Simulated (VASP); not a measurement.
Here is a VASP 6.6.1 calculation.

Contents of INCAR:

```
  ALGO = Normal
  DIPOL = 0.5 0.5 0.299
  EDIFF = 1E-7
  ENCUT = 520
  IDIPOL = 3
  ISIF = 2
  ISMEAR = 0
  LASPH = True
  LCHARG = False
  LDIPOL = True
  LREAL = False
  LWAVE = False
  NBANDS = 18
  NELM = 100
  PREC = Accurate
  SIGMA = 0.01
```

File KPOINTS:

```
k-points
0
Gamma
  12 12 1
```

Contents of POSCAR:

```
PtSe2
1.0
    3.7027862523      0.0000000000      0.0000000000
   -1.8513931261      3.2067069593      0.0000000000
    0.0000000000      0.0000000000     30.0620632936
Pt Se
1 2
Direct
    0.0000000000      0.0000000000      0.2993806484
    0.3333333333      0.6666666667      0.3432360092
    0.6666666667      0.3333333333      0.2555252876
```

Potentials or basis: VASP PAW LDA potentials, release 64 (Pt, Se).

The run is started by

```console
$ cat potpaw_LDA.64/Pt/POTCAR potpaw_LDA.64/Se/POTCAR > POTCAR
$ mpirun -np 1 vasp_std > vasp.out
```

(1) Estimate the band gap on the k mesh.

(2) What does it give for the largest force?

## Answers

(1) 1.31 eV, indirect (least direct gap 1.60 eV).

(2) 0.492 eV/Å.

Caveat: spin-orbit coupling is left out, which moves the levels of the heavy elements.

The LDA single point behind this (3 atoms in its input) took 6.3 min of wall time on one MPI rank of Intel Xeon Platinum 8175M (Skylake/Cascade Lake). The host was shared with other jobs.
